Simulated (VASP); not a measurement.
# ZnO5 (C2/m) in VASP: single point with PBE

Aim: the single point of ZnO5 with PBE.

All numbers are computed with VASP 6.6.1; they aren't measurements. Logs are shortened: lines on timing, memory, paths and dates and some standing lists are left out, and cuts for length are marked.

## (1) The cell of the first run

Symmetry: C2/m, No. 12, monoclinic system. Conventional cell: a = 4.173 Å, b = 5.792 Å, c = 5.543 Å, α = 90.00°, β = 110.97°, γ = 90.00°. Within 2.6 Å of Zn (site symmetry 2/m) lie 6 O at 1.99 to 2.09 Å. O (site symmetry 2/m) has 4 O at 1.90 Å and 2 Zn at 2.09 Å within 2.5 Å. O (site symmetry 1) has 5 O at 1.90 to 2.60 Å and 1 Zn at 1.99 Å within 2.6 Å.

The cell was generated, and may not be a known phase.

## (2) Single point, PBE

Input file INCAR:

```
SYSTEM = ZnO5
ALGO = Normal
EDIFF = 1E-6
ENCUT = 600
GGA = PE
GGA_COMPAT = .False.
ISIF = 2
ISMEAR = 0
LASPH = .True.
LCHARG = .False.
LREAL = .False.
LWAVE = .False.
NBANDS = 30
NELM = 120
PREC = Accurate
SIGMA = 0.2
```

Input file KPOINTS:

```
k-points
0
Gamma
  5 5 3
  0 0 0
```

Input file POSCAR:

```
ZnO5
1.0
    2.0661564303     -2.8961695361     -0.2911447558
    2.0661564303      2.8961695361     -0.2911447558
   -1.2424740380      0.0000000000      5.4022638285
Zn O
1 5
Direct
    0.0000000000      0.0000000000      0.5000000000
    0.5000000000      0.5000000000      0.5000000000
    0.8601936895      0.3824572270      0.7509165518
    0.6175427730      0.1398063105      0.2490834482
    0.1398063105      0.6175427730      0.2490834482
    0.3824572270      0.8601936895      0.7509165518
```

Potentials or basis: VASP PAW PBE potentials, release 64 (Zn, O).

Launch:

```
$ cat potpaw_PBE.64/Zn/POTCAR potpaw_PBE.64/O/POTCAR > POTCAR
$ mpirun -np 1 vasp_std > vasp.out
```

OUTCAR:

```text
SYSTEM = ZnO5
   EDIFF = 1E-6
   ENCUT = 600
   GGA = PE
   ISIF = 2
   ISMEAR = 0
   LASPH = .True.
   LREAL = .False.
   NELM = 120
   PREC = Accurate

 ion  position               nearest neighbor table
   1  0.000  0.000  0.500-   3 1.99   4 1.99   5 1.99   6 1.99   2 2.09   2 2.09
   2  0.500  0.500  0.500-   3 1.90   4 1.90   5 1.90   6 1.90   1 2.09   1 2.09
   3  0.860  0.382  0.751-   2 1.90   1 1.99
   4  0.618  0.140  0.249-   2 1.90   1 1.99
   5  0.140  0.618  0.249-   2 1.90   1 1.99
   6  0.382  0.860  0.751-   2 1.90   1 1.99

  LATTYP: Found a base centered monoclinic cell.
 ALAT       =     4.1731367882
 B/A-ratio  =     1.3880060411
 C/A-ratio  =     1.3283297922
 COS(beta)  =    -0.3579297254

  Lattice vectors:

 A1 = (   2.0661564303,  -2.8961695361,  -0.2911447558)
 A2 = (   2.0661564303,   2.8961695361,  -0.2911447558)
 A3 = (  -1.2424740380,   0.0000000000,   5.4022638285)

Analysis of symmetry for initial positions (statically):
=====================================================================
 Subroutine PRICEL returns:
 Original cell was already a primitive cell.

 Routine SETGRP: Setting up the symmetry group for a
 base centered monoclinic supercell.

 Subroutine GETGRP returns: Found  4 space group operations
 (whereof  4 operations were pure point group operations)
 out of a pool of  4 trial point group operations.

The static configuration has the point symmetry C_2h.

Analysis of symmetry for dynamics (positions and initial velocities):
=====================================================================
 Subroutine PRICEL returns:
 Original cell was already a primitive cell.

 Routine SETGRP: Setting up the symmetry group for a
 base centered monoclinic supercell.

 Subroutine GETGRP returns: Found  4 space group operations
 (whereof  4 operations were pure point group operations)
 out of a pool of  4 trial point group operations.

The dynamic configuration has the point symmetry C_2h.

 Subroutine INISYM returns: Found  4 space group operations
 (whereof  4 operations are pure point group operations),
 and found     1 'primitive' translations

----------------------------------------------------------------------------------------

                                     Primitive cell

  volume of cell :      62.5583

  direct lattice vectors                    reciprocal lattice vectors
     2.066156430 -2.896169536 -0.291144756     0.250100584 -0.172641827  0.057520975
     2.066156430  2.896169536 -0.291144756     0.250100584  0.172641827  0.057520975
    -1.242474038  0.000000000  5.402263828     0.026957393  0.000000000  0.191307551

  length of vectors
     3.569532973  3.569532973  5.543301923     0.309296242  0.309296242  0.193197515

  position of ions in fractional coordinates (direct lattice)
     0.000000000  0.000000000  0.500000000
     0.500000000  0.500000000  0.500000000
     0.860193690  0.382457227  0.750916552
     0.617542773  0.139806310  0.249083448
     0.139806310  0.617542773  0.249083448
     0.382457227  0.860193690  0.750916552

  ion indices of the primitive-cell ions
   primitive index   ion index
                 1           1
                 2           2
                 3           3
                 4           4
                 5           5
                 6           6

----------------------------------------------------------------------------------------

 KPOINTS: k-points

Automatic generation of k-mesh.
 Grid dimensions read from file:
 generate k-points for:    5    5    3

 Generating k-lattice:

  Cartesian coordinates                     Fractional coordinates (reciprocal lattice)
     0.050020117 -0.034528365  0.011504195     0.200000000 -0.000000000  0.000000000
     0.050020117  0.034528365  0.011504195    -0.000000000  0.200000000  0.000000000
     0.008985798  0.000000000  0.063769184     0.000000000  0.000000000  0.333333333

  Length of vectors
     0.061859248  0.061859248  0.064399172

  Shift w.r.t. Gamma in fractional coordinates (k-lattice)
     0.000000000  0.000000000  0.000000000

 Subroutine IBZKPT returns following result:
 ===========================================

 Found     24 irreducible k-points:

 Following reciprocal coordinates:
            Coordinates               Weight
  0.000000  0.000000  0.000000      1.000000
  0.200000 -0.000000  0.000000      4.000000
  0.400000 -0.000000  0.000000      4.000000
  0.200000  0.200000  0.000000      2.000000
  0.400000  0.200000  0.000000      4.000000
 -0.400000  0.200000 -0.000000      4.000000
[... 16 lines left out ...]
 -0.200000 -0.400000  0.333333      4.000000
 -0.200000 -0.200000  0.333333      2.000000
   k-points           NKPTS =     24   k-points in BZ     NKDIM =     24   number of bands    NBANDS=     30
   number of dos      NEDOS =    301   number of ions     NIONS =      6
   total plane-waves  NPLWV =  43200
   dimension x,y,z NGX =    30 NGY =   30 NGZ =   48
   dimension x,y,z NGXF=    60 NGYF=   60 NGZF=   96
   ions per type =               1   5
   NGX,Y,Z   is equivalent  to a cutoff of  13.97, 13.97, 14.40 a.u.
   NGXF,Y,Z  is equivalent  to a cutoff of  27.94, 27.94, 28.79 a.u.
 SYSTEM =  ZnO5
   PREC   = accura    normal or accurate (medium, high low for compatibility)
   ISTART =      0    job   : 0-new  1-cont  2-samecut
   ICHARG =      2    charge: 1-file 2-atom 10-const
   ISPIN  =      1    spin polarized calculation?
   LNONCOLLINEAR =      F non collinear calculations
   LSORBIT =      F    spin-orbit coupling
   LASPH  =      T    aspherical Exc in radial PAW
   ENCUT  =  600.0 eV  44.10 Ry    6.64 a.u.   7.13  7.13 11.07*2*pi/ulx,y,z
   NELM   =    120;   NELMIN=  2; NELMDL= -5     # of ELM steps
   EDIFF  = 0.1E-05   stopping-criterion for ELM
   LREAL  =      F    real-space projection
   EDIFFG = 0.1E-04   stopping-criterion for IOM
   NSW    =      0    number of steps for IOM
   IBRION =     -1    ionic relax: 0-MD 1-quasi-New 2-CG
   NFREE  =      0    steps in history (QN), initial steepest desc. (CG)
   ISIF   =      2    stress and relaxation
   ISYM   =      2    0-nonsym 1-usesym 2-fastsym
   POTIM  = 0.5000    time-step for ionic-motion
   TEBEG  =    0.0;   TEEND  =   0.0 temperature during run
   PSTRESS=    0.0 pullay stress
   NELECT =      42.0000    total number of electrons
   NUPDOWN=      -1.0000    fix difference up-down
   EMIN   =  10.00;   EMAX   =-10.00  energy-range for DOS
   EFERMI =   0.00;   METHOD = LEGACY
   ISMEAR =     0;   SIGMA  =   0.20  broadening in eV -4-tet -1-fermi 0-gaus
   EFERMI_NEDOS =   21; number of points for ismear=-14 and -15
   IALGO  =     38    algorithm
   IMIX   =      4    mixing-type and parameters
     AMIX     =   0.40;   BMIX     =  1.00
     AMIX_MAG =   1.60;   BMIX_MAG =  1.00
  volume/ion in A,a.u.               =      10.43        70.36
  Fermi-wavevector in a.u.,A,eV,Ry     =   1.433495  2.708913 27.958727  2.054908
  Thomas-Fermi vector in A             =   2.553007
   LORBIT       =      0    0 simple, 1 ext, 2 COOP (PROOUT), +10 PAW based schemes
   GGA     = PE    functional components
   LHFCALC =     F    Hartree Fock is set to
   AEXX    =    0.0000 exact exchange contribution
   IVDW    =     0    specifies the selected vdW correction
   LEPSILON=     F    determine dielectric tensor
   LRPA    =     F    only Hartree local field effects (RPA)
 non-spin polarized calculation
 Gauss-broadening in eV      SIGMA  =   0.20
  energy-cutoff  :      600.00
  volume of cell :       62.56
 maximum number of plane-waves:      2104
 NGX is ok and might be reduce to    30

 number of electron      41.9999994 magnetization

 Free energy of the ion-electron system (eV)
  ---------------------------------------------------
  ext. energy  EPLUGINS =         0.00000000
  ---------------------------------------------------
  free energy    TOTEN  =       -21.28012078 eV

  energy without entropy =      -21.16386453  energy(sigma->0) =      -21.22199265

 E-fermi :   0.2939     XC(G=0): -10.5778

 val. band max:        0.2853181959   @ k =   0.4000  -0.0000   0.0000
 cond. band min:       0.2986311549   @ k =   0.4000   0.0000   0.3333
 fundamental gap:      0.0133129590
 Fermi energy:         0.2939447689

 k-point     1 :       0.0000    0.0000    0.0000
  band No.  band energies     occupation
      1     -20.4440      2.00000
      2     -17.6781      2.00000
      3     -16.0268      2.00000
      4     -15.4227      2.00000
      5     -15.1360      2.00000
      6      -5.7336      2.00000
[... 22 lines left out ...]
     29      13.6064      0.00000
     30      13.8783      0.00000

 k-point     2 :       0.2000   -0.0000    0.0000
  band No.  band energies     occupation
      1     -20.2180      2.00000
      2     -17.4948      2.00000
      3     -16.4069      2.00000
      4     -15.4765      2.00000
      5     -15.3369      2.00000
      6      -5.7451      2.00000
[... 22 lines left out ...]
     29      13.2880      0.00000
     30      14.6059      0.00000

 k-point     3 :       0.4000   -0.0000    0.0000
  band No.  band energies     occupation
      1     -19.7384      2.00000
      2     -17.1640      2.00000
      3     -16.9308      2.00000
      4     -16.1646      2.00000
      5     -15.2751      2.00000
      6      -6.2826      2.00000
[... 22 lines left out ...]
     29      13.4807      0.00000
     30      14.3757      0.00000

 k-point     4 :       0.2000    0.2000    0.0000
  band No.  band energies     occupation
      1     -19.9136      2.00000
      2     -17.0901      2.00000
      3     -16.5809      2.00000
      4     -16.0328      2.00000
      5     -15.6886      2.00000
      6      -6.1972      2.00000
[... 22 lines left out ...]
     29      13.8417      0.00000
     30      13.8566      0.00000

 k-point     5 :       0.4000    0.2000    0.0000
  band No.  band energies     occupation
      1     -19.5145      2.00000
      2     -17.4071      2.00000
      3     -16.7297      2.00000
      4     -16.3776      2.00000
      5     -15.2593      2.00000
      6      -6.3658      2.00000
[... 22 lines left out ...]
     29      13.5003      0.00000
     30      13.7759      0.00000
[... 526 lines left out ...]
     29      14.4176      0.00000
     30      14.4965      0.00000

 k-point    22 :      -0.4000   -0.4000    0.3333
  band No.  band energies     occupation
      1     -19.2437      2.00000
      2     -17.7649      2.00000
      3     -17.3543      2.00000
      4     -15.5478      2.00000
      5     -15.0349      2.00000
      6      -6.2175      2.00000
[... 22 lines left out ...]
     29      13.7742      0.00000
     30      14.4530      0.00000

 k-point    23 :      -0.2000   -0.4000    0.3333
  band No.  band energies     occupation
      1     -19.5317      2.00000
      2     -17.2697      2.00000
      3     -16.9182      2.00000
      4     -16.2151      2.00000
      5     -15.3772      2.00000
      6      -6.3722      2.00000
[... 22 lines left out ...]
     29      13.7485      0.00000
     30      14.1625      0.00000

 k-point    24 :      -0.2000   -0.2000    0.3333
  band No.  band energies     occupation
      1     -19.9226      2.00000
      2     -17.0468      2.00000
      3     -16.5259      2.00000
      4     -16.0971      2.00000
      5     -15.7233      2.00000
      6      -6.1970      2.00000
[... 22 lines left out ...]
     29      13.7422      0.00000
     30      13.8558      0.00000

------------------------ aborting loop because EDIFF is reached ----------------------------------------

  FORCE on cell =-STRESS in cart. coord.  units (eV):
  Direction    XX          YY          ZZ          XY          YZ          ZX
  --------------------------------------------------------------------------------------
  -------------------------------------------------------------------------------------
  Total       -0.1251126      0.2431696      0.2449411      0.0000000      0.0000000     -0.1124609
  in kB       -3.2042515      6.2278030      6.2731707      0.0000000      0.0000000     -2.8802305
  external PRESSURE =       3.0989074 kB  Pullay stress =       0.0000000 kB

 VOLUME and BASIS-vectors are now :
 -----------------------------------------------------------------------------
  energy-cutoff  :      600.00
  volume of cell :       62.56
      direct lattice vectors                 reciprocal lattice vectors
     2.066156430 -2.896169536 -0.291144756     0.250100584 -0.172641827  0.057520975
     2.066156430  2.896169536 -0.291144756     0.250100584  0.172641827  0.057520975
    -1.242474038  0.000000000  5.402263828     0.026957393  0.000000000  0.191307551

 POSITION                                       TOTAL-FORCE (eV/Angst)
 -----------------------------------------------------------------------------------
     -0.62124      0.00000      2.70113         0.000000     -0.000000      0.000000
      1.44492      0.00000      2.40999         0.000000     -0.000000      0.000000
      1.63452     -1.38361      3.69486         0.007579      0.067873      0.036088
      1.25532     -1.38361      1.12512        -0.007579      0.067873     -0.036088
      1.25532      1.38361      1.12512        -0.007579     -0.067873     -0.036088
      1.63452      1.38361      3.69486         0.007579     -0.067873      0.036088
 -----------------------------------------------------------------------------------
    total drift:                                0.000000     -0.000000      0.000000

  FREE ENERGIE OF THE ION-ELECTRON SYSTEM (eV)
  ---------------------------------------------------
  free  energy   TOTEN  =       -21.2801207829 eV

  energy  without entropy=      -21.1638645254  energy(sigma->0) =      -21.22199265
```

Wall time 63 s (1 thread of Intel Xeon 8481C, shared host); peak memory 0.21 GiB.

Results:

- Free energy: -21.2801 eV
- Pressure: 0.3 GPa
- Largest force: 0.077 eV/Å
- Band gap on the k mesh: zero (bands 21 and 22 overlap by 0.67 eV)

Forces on the atoms (eV/Å):
```
Zn   0.000  0.000  0.000
O    0.000  0.000  0.000
O    0.008  0.068  0.036
O   -0.008  0.068 -0.036
O   -0.008 -0.068 -0.036
O    0.008 -0.068  0.036
```

Stress tensor (GPa, compression positive):
```
-0.32  0.00 -0.29
 0.00  0.62  0.00
-0.29  0.00  0.63
```

Caveat: the k points lie up to 0.40 Å⁻¹ apart, too coarse for converged energies and pressures of a metal; semilocal functionals underestimate gaps, and a narrow one can read as zero.
